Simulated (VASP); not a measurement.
Crystal: Si.

```
Si
1.0
     4.73567    0.00000    0.00000
     0.00000    4.73567    0.00000
     0.00000    0.00000    4.72169
Si
6
Direct
  0.15489 0.34511 0.25000
  0.84511 0.65489 0.25000
  0.34511 0.84511 0.75000
  0.65489 0.15489 0.75000
  0.50000 0.50000 0.00000
  0.00000 0.00000 0.50000
```

The cell was generated, and may not be a known phase.

* Program: VASP 6.6.1
* Task: relaxation of cell and atoms
* Functional: PBE
* Potentials or basis: VASP PAW PBE potentials, release 64 (Si)
* Cutoff: 500 eV
* k mesh: 4 × 4 × 4
* Occupations: gaussian, width 0.1 eV
* Spin: no spin polarisation

At the start: pressure 31.1 GPa; volume 17.65 Å³/atom.

**Question.** Where does the relaxation end?

**Answer.** Over 21 steps the energy falls by 706.3 meV/atom and the volume is 16.74 Å³/atom (-5.2 %); space group P-4n2 (No. 118, to 0.1 Å) before and after.

The path:
| step | energy change (eV) | largest force (eV/Å) | pressure (GPa) | volume (Å³) |
| --- | --- | --- | --- | --- |
| 1 | 0.0000 | 2.3921 | 31.13 | 105.89 |
| 2 | -0.9292 | 1.1087 | -9.41 | 167.15 |
| 3 | -2.4911 | 0.7976 | 0.02 | 133.42 |
| 4 | -2.4929 | 0.7759 | 0.36 | 132.83 |
| 5 | -2.4932 | 0.7537 | 0.71 | 132.25 |
| 6 | -2.5888 | 0.3843 | -0.37 | 134.19 |
| 7 | -2.6237 | 0.0110 | -1.26 | 136.08 |
| 8 | -2.6810 | 0.1362 | -0.28 | 133.15 |
| 9 | -2.7489 | 0.5150 | 2.22 | 126.63 |
| 10 | -2.7704 | 0.4842 | 2.09 | 126.27 |
| 11 | -2.8265 | 0.3900 | 1.67 | 125.11 |
| 12 | -2.9158 | 0.1005 | 0.70 | 122.49 |
| 13 | -3.2126 | 0.2519 | -0.88 | 116.02 |
| 14 | -4.0565 | 0.1606 | 1.07 | 97.85 |
| 15 | -3.6520 | 0.2632 | -1.74 | 110.59 |
| 16 | -4.2083 | 0.1175 | -2.16 | 103.31 |
| 17 | -4.2241 | 0.0941 | -1.71 | 101.88 |
| 18 | -4.2233 | 0.1059 | -1.96 | 102.58 |
| 19 | -4.2354 | 0.0189 | 0.65 | 99.93 |
| 20 | -4.2367 | 0.0128 | -0.01 | 100.56 |
| 21 | -4.2377 | 0.0055 | 0.01 | 100.42 |

Final structure:
```
Si
1.0
     5.90004    0.00000    0.00000
     0.00000    5.90004    0.00000
     0.00000    0.00000    2.88478
Si
6
Direct
  0.14034 0.35966 0.25000
  0.85966 0.64034 0.25000
  0.35966 0.85966 0.75000
  0.64034 0.14034 0.75000
  0.50000 0.50000 0.00000
  0.00000 0.00000 0.50000
```

Caveat: a cell axis changed by over 15 % at a fixed basis, so the end point is rough.

Cost: the PBE cell relaxation behind this (6 atoms in its input) took 7.5 min (wall time) on one MPI rank of Intel Xeon 8481C. Command: `mpirun -np 1 vasp_std > vasp.out`. The host was shared, so the time is rough.
